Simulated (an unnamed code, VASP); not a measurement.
**Zn7PdO8 in VASP and in the unnamed code**

The input INCAR:

```
ALGO = Normal ; EDIFF = 1E-6
ENCUT = 520 ; GGA = PS
ISIF = 2 ; ISMEAR = 0
ISPIN = 2 ; LASPH = True
LCHARG = False ; LDAU = True
LDAUJ = 0 0 0 ; LDAUL = 2 -1 -1
LDAUPRINT = 1 ; LDAUTYPE = 2
LDAUU = 2 0 0 ; LMAXMIX = 4
LORBIT = 11 ; LREAL = Auto
LUSENCCL = False ; LWAVE = False
MAGMOM = 1.09 0.02 0.02 0.02 0.01 0.01 0.01 0 0.19 0 0 0 0.19 0.2 0.19 0 ; NBANDS = 89
NELM = 150 ; PREC = Accurate
SIGMA = 0.05
```

Contents of KPOINTS:

```
k-points
0
Gamma
  3 3 3
```

POSCAR

```
Zn7PdO8
1.0
    6.4988000000      0.0000000000      0.0000000000
   -3.2494000000      5.6281259000      0.0000000000
    0.0000000000      0.0000000000      5.2038000000
Pd Zn O
1 7 8
Direct
    0.1666666667      0.3333333333      0.0055080751
    0.1625697746      0.8312848873      0.0021773686
    0.6687151127      0.3374302254      0.0021773686
    0.6687151127      0.8312848873      0.0021773686
    0.3364086065      0.1635913935      0.4987452301
    0.3364086065      0.6728172130      0.4987452301
    0.8271827870      0.1635913935      0.4987452301
    0.8333333333      0.6666666667      0.5005415688
    0.1666666667      0.3333333333      0.4101812877
    0.1645051593      0.8322525797      0.3793578361
    0.6677474203      0.3354948407      0.3793578361
    0.6677474203      0.8322525797      0.3793578361
    0.3467667830      0.1532332170      0.8734159128
    0.3467667830      0.6935335660      0.8734159128
    0.8064664340      0.1532332170      0.8734159128
    0.8333333333      0.6666666667      0.8794800252
```

Input for the unnamed code:

```yaml
crystal:
  lattice:
    - [6.4988, 0.0, 0.0]
    - [-3.2494, 5.6281259, 0.0]
    - [0.0, 0.0, 5.2038]
  atoms:
    - { symbol: Pd, position: [0.1666666667, 0.3333333333, 0.0055080751], spin: 2.0 }
    - { symbol: Zn, position: [0.1625697746, 0.8312848873, 0.0021773686] }
    - { symbol: Zn, position: [0.6687151127, 0.3374302254, 0.0021773686] }
    - { symbol: Zn, position: [0.6687151127, 0.8312848873, 0.0021773686] }
    - { symbol: Zn, position: [0.3364086065, 0.1635913935, 0.4987452301] }
    - { symbol: Zn, position: [0.3364086065, 0.672817213, 0.4987452301] }
    - { symbol: Zn, position: [0.827182787, 0.1635913935, 0.4987452301] }
    - { symbol: Zn, position: [0.8333333333, 0.6666666667, 0.5005415688] }
    - { symbol: O, position: [0.1666666667, 0.3333333333, 0.4101812877] }
    - { symbol: O, position: [0.1645051593, 0.8322525797, 0.3793578361] }
    - { symbol: O, position: [0.6677474203, 0.3354948407, 0.3793578361] }
    - { symbol: O, position: [0.6677474203, 0.8322525797, 0.3793578361] }
    - { symbol: O, position: [0.346766783, 0.153233217, 0.8734159128] }
    - { symbol: O, position: [0.346766783, 0.693533566, 0.8734159128] }
    - { symbol: O, position: [0.806466434, 0.153233217, 0.8734159128] }
    - { symbol: O, position: [0.8333333333, 0.6666666667, 0.8794800252] }
basis:
  ecutwfc: 420
  ecutrho_ratio: 4
kpoints:
  mp_grid: { grid: [3, 3, 3] }
hamiltonian:
  xc: pbesol
  hubbard:
    sites:
      - { site: 0, l: d, u_eff: 2.0, starting_ns: [{ spin: up, occupation_matrix: s0up }, { spin: down, occupation_matrix: s0down }] }
    occupation_matrices:
      s0up:
        matrix:
          - [0.97, 0.0, 0.0, 0.0, 0.0]
          - [0.0, 0.97, 0.0, 0.0, 0.0]
          - [0.0, 0.0, 0.97, 0.0, 0.0]
          - [0.0, 0.0, 0.0, 0.97, 0.0]
          - [0.0, 0.0, 0.0, 0.0, 0.97]
      s0down:
        matrix:
          - [0.02, 0.0, 0.0, 0.0, 0.0]
          - [0.0, 0.97, 0.0, 0.0, 0.0]
          - [0.0, 0.0, 0.97, 0.0, 0.0]
          - [0.0, 0.0, 0.0, 0.02, 0.0]
          - [0.0, 0.0, 0.0, 0.0, 0.97]
    ns_hold: { iters: 12 }
scf:
  occupations: { method: gaussian, width: 0.05 }
  lower_state_search: "off"
  max_iter: 150
output:
  forces: true
  stress: true
  eigenvalues: true
  populations: true
  hubbard: { sites: [{ site: 0, l: d }] }
  write_density: true
  write_potential: true
  elf: true
  volumetric_format: npy
magnetization:
  spin_polarized: true
```

Alike in both runs: task single point; functional PBEsol; k mesh 3 × 3 × 3; occupations gaussian, width 0.05 eV; collinear spin; Hubbard terms Pd d U = 2.0 eV.

|  | VASP | unnamed code |
| --- | --- | --- |
| version | VASP 6.6.1 | unnamed code |
| potentials or method | VASP PAW PBE potentials, release 64 (Pd, Zn, O) | scalar-relativistic, plane waves, PAW |
| plane-wave cutoff (eV) | 520 | 420 |
| valence electrons in the cell | 142 | 150 |

The unnamed code gave:

- gap on the k mesh at the Fermi level (eV): none
- pressure (GPa): 2.7
- traceless stress, the component that is largest in VASP (GPa): 0.16
- rms of the force components (eV/Å): 0.023
- net moment per atom (μB): 0.13
- size of the moment on the site where the two differ most (μB): 0.99

Q: Estimate VASP's values.

A: gap on the k mesh at the Fermi level (eV): none; pressure (GPa): 3.3; traceless stress, the component that is largest in VASP (GPa): 0.23; rms of the force components (eV/Å): 0.072; net moment per atom (μB): 0.13; size of the moment on the site where the two differ most (μB): 1.23.

VASP's potentials were made for PBE, not for PBEsol. Site moments also hang on the region over which each program counts them. The programs project onto different local orbitals, so the same U acts differently, and such runs can settle in different states. Atom by atom the forces differ by 0.072 eV/Å (rms over components). A gap of «none» marks a metal or a gap that the smearing closes. VASP's potentials hold 142 valence electrons a cell and the unnamed code's 150, so a difference there can come from the potentials and not from the codes. The unnamed code's warnings: filled band counts differ across k points, specified occupation not kept, symmetry narrowed by occupation matrices.

The k mesh is coarse, so the values compare programs but aren't converged.

Run times:

- unnamed code: 79 s of wall time on 4 threads of an Arm Neoverse N1, started by `dft run input.yaml --threads 4 --pin off --max-ram 8192MiB --backend cpu --events-out ev --progress --plain --runs-dir out`.

Each time is that of a single run on a shared host, so it is rough. A run may also have computed things that aren't shown. The unnamed code was a development build.
